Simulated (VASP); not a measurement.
# Ga16As16H (a cell with a defect) in VASP: settings compared, part 2 of 2

VASP 6.6.1. Earlier steps stand in the parts before.

### Step 3. Single point, PBE

The input, INCAR:

```
SYSTEM = Ga16As16H
ALGO = Normal ; EDIFF = 1E-6
ENCUT = 400 ; GGA = PE
GGA_COMPAT = .False. ; ISIF = 2
ISMEAR = -1 ; LASPH = .True.
LCHARG = .True. ; LELF = .True.
LREAL = Auto ; LVHAR = .True.
LWAVE = .False. ; NBANDS = 166
NELECT = 288.0 ; NELM = 120
PREC = Accurate ; SIGMA = 0.01
```

The input, KPOINTS:

```
Automatic mesh
0
Gamma
  1 1 1
  0.25 0.25 0.25
```

The input, POSCAR:

```
Ga16As16H
1.0
   -5.6649742000      5.6649742000     -5.6649742000
    5.6649742000      5.6649742000      5.6649742000
    5.6649742000     -5.6649742000     -5.6649742000
Ga As H
16 16 1
Direct
   -0.0012702786      0.0058531048      0.0020399693
   -0.0018382722      0.2534624479      0.7512909820
    0.0018135876      0.5074707911      0.5037070793
    0.0025159732      0.7556655794      0.2535104893
    0.2461880903      0.0054053513      0.7512052976
    0.2390457565      0.2463503818      0.4897434193
    0.2481465531      0.5075316744      0.2558205679
    0.2522813397      0.7616280598      0.0052711611
    0.5003246826      0.0091646423      0.5036487059
    0.5002998808      0.2554808486      0.2559098794
    0.5003551760      0.5074528406      0.0585566031
    0.5002517576      0.7687829729      0.7509162779
    0.7483334640      0.0097223760      0.2533152734
    0.7543907763      0.2594475903      0.0053398375
    0.7615404055      0.5075507537      0.7512299397
    0.7523319108      0.7595767760      0.5078616439
   -0.0001944479      0.0070622239      0.7547840206
   -0.0007979314      0.2572340195      0.5035963661
    0.0006857583      0.5075458671      0.2553296613
    0.0014561802      0.7583499608      0.0047634494
    0.2501130826      0.0065851498      0.5036387340
    0.2479939091      0.2552705395      0.2479902665
    0.2427654531      0.5075552015      0.0039301948
    0.2494799654      0.7577950968      0.7537780944
    0.5002816222      0.0079870555      0.2552309774
    0.5003080285      0.2498773721      0.0039216482
    0.5002912976      0.5075761526      0.7122383575
    0.5002647797      0.7598249014      0.5002147745
    0.7510992025      0.0085255319      0.0045529653
    0.7505536990      0.2566977786      0.7538865286
    0.7525115139      0.5075522344      0.5004489210
    0.7578766227      0.7651411813      0.2614370481
    0.4998349526      0.5069826011     -0.1312112265
```

Potentials or basis: VASP PAW PBE potentials, release 64 (Ga_d, As, H).

Started as:

```bash
$ cat potpaw_PBE.64/Ga_d/POTCAR potpaw_PBE.64/As/POTCAR potpaw_PBE.64/H/POTCAR > POTCAR
$ mpirun -np 1 vasp_std > vasp.out
```

OUTCAR:

```text
SYSTEM = Ga16As16H
   EDIFF = 1E-6
   ENCUT = 400
   GGA = PE
   ISIF = 2
   ISMEAR = -1
   LASPH = .True.
   LREAL = Auto
   NELECT = 288.0
   NELM = 120
   PREC = Accurate

 ion  position               nearest neighbor table
   1  0.999  0.006  0.002-  17 2.43  22 2.44  20 2.45  29 2.45
   2  0.998  0.253  0.751-  17 2.43  18 2.45  30 2.45  23 2.46
   3  0.002  0.507  0.504-  19 2.43  31 2.44  18 2.45  24 2.45
   4  0.003  0.756  0.254-  19 2.43  20 2.45  21 2.45  32 2.46
   5  0.246  0.005  0.751-  17 2.43  21 2.45  24 2.45  26 2.46
   6  0.239  0.246  0.490-  22 2.43  18 2.44  21 2.44  27 2.46
[... 24 lines left out ...]
  31  0.753  0.508  0.500-  15 2.43   3 2.44  10 2.45  16 2.45
  32  0.758  0.765  0.261-  11 2.40  16 2.45   4 2.46  13 2.46
  33  0.500  0.507  0.869-  27 1.54  11 1.86

  LATTYP: Found a body centered cubic cell.
 ALAT       =    11.3299484000

  Lattice vectors:

 A1 = (  -5.6649742000,   5.6649742000,  -5.6649742000)
 A2 = (   5.6649742000,   5.6649742000,   5.6649742000)
 A3 = (   5.6649742000,  -5.6649742000,  -5.6649742000)

[... 217 lines left out ...]
 Fermi energy:         3.5982234418

 k-point     1 :       0.2500    0.2500    0.2500
  band No.  band energies     occupation
      1     -11.4237      2.00000
      2     -11.3042      2.00000
      3     -11.3041      2.00000
      4     -11.2428      2.00000
      5     -11.2428      2.00000
      6     -10.9951      2.00000
[... 148 lines left out ...]
    155       6.0985      0.00000
    156       6.1110      0.00000
 [bands above 156 left out]

------------------------ aborting loop because EDIFF is reached ----------------------------------------

  FORCE on cell =-STRESS in cart. coord.  units (eV):
  Direction    XX          YY          ZZ          XY          YZ          ZX
  --------------------------------------------------------------------------------------
  -------------------------------------------------------------------------------------
  Total       10.9732214     10.9115136     10.9219449     -1.1882351      1.2019883     -1.1905163
  in kB       24.1763605     24.0404051     24.0633874     -2.6179368      2.6482381     -2.6229627
  external PRESSURE =      24.0933843 kB  Pullay stress =       0.0000000 kB

 VOLUME and BASIS-vectors are now :
 -----------------------------------------------------------------------------
  energy-cutoff  :      400.00
  volume of cell :      727.20
      direct lattice vectors                 reciprocal lattice vectors
    -5.664974200  5.664974200 -5.664974200     0.000000000  0.088261655 -0.088261655
     5.664974200  5.664974200  5.664974200     0.088261655  0.088261655  0.000000000
     5.664974200 -5.664974200 -5.664974200     0.088261655  0.000000000 -0.088261655

 POSITION                                       TOTAL-FORCE (eV/Angst)
 -----------------------------------------------------------------------------------
     -5.61306      5.67938     -5.63618        -0.001253     -0.000994      0.003068
      0.03734      2.83437     -8.47475        -0.002972     -0.000029     -0.000602
      5.71802      0.03160      0.01105        -0.002239      0.001255      0.000286
      5.70270      2.85895      2.83044        -0.002858      0.000007      0.000466
      2.89153     -2.83029     -5.61959        -0.002178     -0.002192     -0.000115
      2.81576     -0.02463     -2.73300         0.000604     -0.001353     -0.005591
[... 25 lines left out ...]
      1.52219      7.14682     -1.43988         0.004078      0.002542      0.001170
      4.96216      0.78193     -4.88117         0.027885     -0.028398     -0.027694
 -----------------------------------------------------------------------------------
    total drift:                                0.087645      0.025514      0.022209

  FREE ENERGIE OF THE ION-ELECTRON SYSTEM (eV)
  ---------------------------------------------------
  free  energy   TOTEN  =      -135.9631280001 eV

  energy  without entropy=     -135.9631280001  energy(sigma->0) =     -135.96312800
```

stdout:

```text
POSCAR found type information on POSCAR GaAsH
 POSCAR found :  3 types and      33 ions
 scaLAPACK will be used
 LDA part: xc-table for (Slater+PW92), standard interpolation
 POSCAR, INCAR and KPOINTS ok, starting setup
 FFT: planning ... GRIDC
 FFT: planning ... GRID_SOFT
 FFT: planning ... GRID
 WAVECAR not read
 entering main loop
 the old and the new charge density differ
 old charge density:   289.00000 new  288.00000
    0.125E+01
```

Wall time 9.4 min (1 thread of Intel Xeon 8259CL, shared host); peak memory 0.55 GiB.

What came out:

* Free energy: -135.9631 eV
* Largest force: 0.057 eV/Å

Forces on the atoms (eV/Å):
```
Ga  -0.001 -0.001  0.003
Ga  -0.003  0.000 -0.001
Ga  -0.002  0.001  0.000
Ga  -0.003  0.000  0.000
Ga  -0.002 -0.002  0.000
Ga   0.001 -0.001 -0.006
Ga  -0.001 -0.001 -0.002
Ga  -0.003 -0.003 -0.001
Ga   0.000  0.000  0.002
Ga   0.001  0.000 -0.001
Ga  -0.009  0.011  0.012
Ga   0.000 -0.005 -0.007
Ga  -0.004 -0.003 -0.002
Ga  -0.003  0.000 -0.003
Ga  -0.002 -0.002  0.000
Ga  -0.002 -0.002 -0.002
As   0.007  0.004 -0.003
As   0.007  0.000  0.002
As   0.007 -0.001  0.005
As   0.004  0.003  0.000
As   0.004  0.001  0.003
As   0.001  0.008  0.004
As   0.003  0.005  0.002
As   0.007  0.000  0.003
As   0.006 -0.001  0.000
As  -0.003 -0.010 -0.009
As  -0.040  0.028  0.030
As  -0.018 -0.012 -0.013
As   0.011 -0.001  0.003
As   0.005  0.003  0.003
As   0.002  0.008  0.002
As   0.004  0.003  0.001
H    0.028 -0.028 -0.028
```

Caveat: the k points lie up to 0.78 Å⁻¹ apart; the cell carries a net charge on a neutralising background, which shifts energy and pressure; the cell is charged against a uniform background, so pressure and absolute levels hang on convention.
